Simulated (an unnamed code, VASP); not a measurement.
# Bi2Se3: VASP beside the unnamed code

File INCAR:

```
SYSTEM = Bi2Se3
PREC     = Accurate       ! precision mode
ENCUT    = 520            ! plane-wave cutoff, eV
EDIFF    = 1E-6           ! SCF threshold, eV
ISMEAR   = -1             ! smearing method
SIGMA    = 0.05           ! smearing width, eV
LREAL    = .FALSE.        ! projectors in reciprocal space
LASPH    = .TRUE.         ! aspherical terms in the spheres
NELM     = 100            ! most SCF steps
ALGO     = Normal         ! electronic algorithm
ISIF     = 2              ! what is computed and relaxed
LWAVE    = .FALSE.        ! write WAVECAR
LCHARG   = .FALSE.        ! write CHGCAR
GGA      = PE             ! functional
ALDAC    = 0.0          
AGGAC    = 0.0          
NBANDS   = 32             ! bands
```

The input KPOINTS:

```
regular mesh
0
G
  8 8 8
  0 0 0
```

The input POSCAR:

```
Bi2Se3
1.0
    2.1121279616      1.2194376472      9.7325442609
   -2.1121279616      1.2194376472      9.7325442609
    0.0000000000     -2.4388752945      9.7325442609
Bi Se
2 3
Direct
    0.5992000000      0.5992000000      0.5992000000
    0.4008000000      0.4008000000      0.4008000000
    0.7883000000      0.7883000000      0.7883000000
    0.2117000000      0.2117000000      0.2117000000
    0.0000000000      0.0000000000      0.0000000000
```

Contents of input.yaml:

```yaml
crystal:
  lattice:
    - [2.1121279616, 1.2194376472, 9.7325442609]
    - [-2.1121279616, 1.2194376472, 9.7325442609]
    - [0.0, -2.4388752945, 9.7325442609]
  atoms:
    - { symbol: Bi, position: [0.5992, 0.5992, 0.5992] }
    - { symbol: Bi, position: [0.4008, 0.4008, 0.4008] }
    - { symbol: Se, position: [0.7883, 0.7883, 0.7883] }
    - { symbol: Se, position: [0.2117, 0.2117, 0.2117] }
    - { symbol: Se, position: [0.0, 0.0, 0.0] }
hamiltonian:
  xc: { exchange: pbe, correlation: none }
  pseudopotentials: { kind: paw }
kpoints:
  mp_grid: { grid: [8, 8, 8] }
scf:
  occupations: { method: fermi_dirac, width: 0.05 }
output:
  forces: true
  stress: true
  eigenvalues: true
```

Alike in both runs: task single point; functional PBE exchange alone; k mesh 8 × 8 × 8; occupations fermi-dirac, width 0.05 eV; no spin polarisation.

|  | VASP | unnamed code |
| --- | --- | --- |
| version | VASP 6.6.1 | unnamed code |
| potentials or method | VASP PAW PBE potentials, release 64 (Bi_d, Se) | unnamed-code PAW |
| plane-wave cutoff (eV) | 520 | 420 |
| valence electrons in the cell | 48 | 78 |

```tsv
	VASP	unnamed code	unnamed code less VASP
gap on the k mesh at the Fermi level (eV)	0.32	0.32	+0.004
least direct gap on the mesh (eV)	0.32	0.32	+0.004
pressure (GPa)	7.5	7.5	-0.05
traceless stress, the component that is largest in VASP (GPa)	-0.18	-0.18	-0.002
rms of the force components (eV/Å)	0.077	0.070	-0.0064
```

VASP's potentials were made for PBE, not for PBE exchange alone. Atom by atom the forces differ by 0.007 eV/Å (rms over components). VASP's potentials hold 48 valence electrons a cell and the unnamed code's 78, so a difference there can come from the potentials and not from the codes.

Neither program's run includes spin-orbit coupling.

Run times:

- unnamed code: 14 s of wall time on 2 threads of an Arm Neoverse V1, started by `dft run input.yaml --threads 2 --pin off --max-ram 5120MiB --backend cpu --events-out ev --progress --plain --runs-dir out`.

Each run was timed once on a host shared with other jobs, which can slow it. A run may also have computed things that aren't shown. The unnamed code was a development build.
